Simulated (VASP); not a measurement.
Here is a VASP 6.6.1 calculation.

INCAR

```
PREC     = Accurate       # precision mode
ENCUT    = 520            # plane-wave cutoff, eV
EDIFF    = 1E-7           # SCF threshold, eV
ISMEAR   = 0              # smearing method
SIGMA    = 0.15           # smearing width, eV
LREAL    = False          # projectors in reciprocal space
LASPH    = True           # aspherical terms in the spheres
NELM     = 100            # most SCF steps
ALGO     = Normal         # electronic algorithm
ISIF     = 2              # what is computed and relaxed
LWAVE    = False          # write WAVECAR
LCHARG   = False          # write CHGCAR
GGA      = PE             # functional
IVDW     = 12             # dispersion correction
NBANDS   = 84             # bands
```

Contents of KPOINTS:

```
regular mesh
0
Gamma
  3 2 4
```

The input POSCAR:

```
Ti12H
1.0
    5.9000000000      0.0000000000      0.0000000000
   -4.4250000000      7.6643250000      0.0000000000
    0.0000000000      0.0000000000      4.6846000000
Ti H
12 1
Direct
    0.0014798818      0.0025593904     -0.0007129744
    0.1649634902      0.2217725631      0.5024544251
   -0.0022370705      0.3318224371     -0.0024081031
    0.1628571898      0.5509535412      0.4978292704
   -0.0073610502      0.6642103512     -0.0023485463
    0.1618215083      0.8915873218      0.4997314605
    0.5025022860      0.0041781892      0.0013764249
    0.6681187573      0.2238516764      0.5011136490
    0.5005929768      0.3337989973     -0.0040122956
    0.6641058819      0.5531662606      0.4992031337
    0.5037646225      0.6641419825     -0.0011448149
    0.6747367858      0.8918641890      0.5019017632
    0.3312802603      0.7779375222      0.2482837382
```

Potentials or basis: VASP PAW PBE potentials, release 64 (Ti_sv, H).

Run with:

```console
$ cat potpaw_PBE.64/Ti_sv/POTCAR potpaw_PBE.64/H/POTCAR > POTCAR
$ mpirun -np 1 vasp_std > vasp.out
```

(1) Predict the largest force.

(2) Predict the pressure.

(3) Predict the dispersion energy per atom.

## Answers

(1) 0.046 eV/Å.

(2) -6.7 GPa.

(3) -0.560 eV.

Caveat: the k points lie up to 0.41 Å⁻¹ apart.

Time and hardware: the PBE+D3(BJ) single point behind this (13 atoms in its input) needed 9.7 min on one MPI rank of AMD EPYC 7R43 (Zen 3). The host was shared with other jobs, which can slow a run.
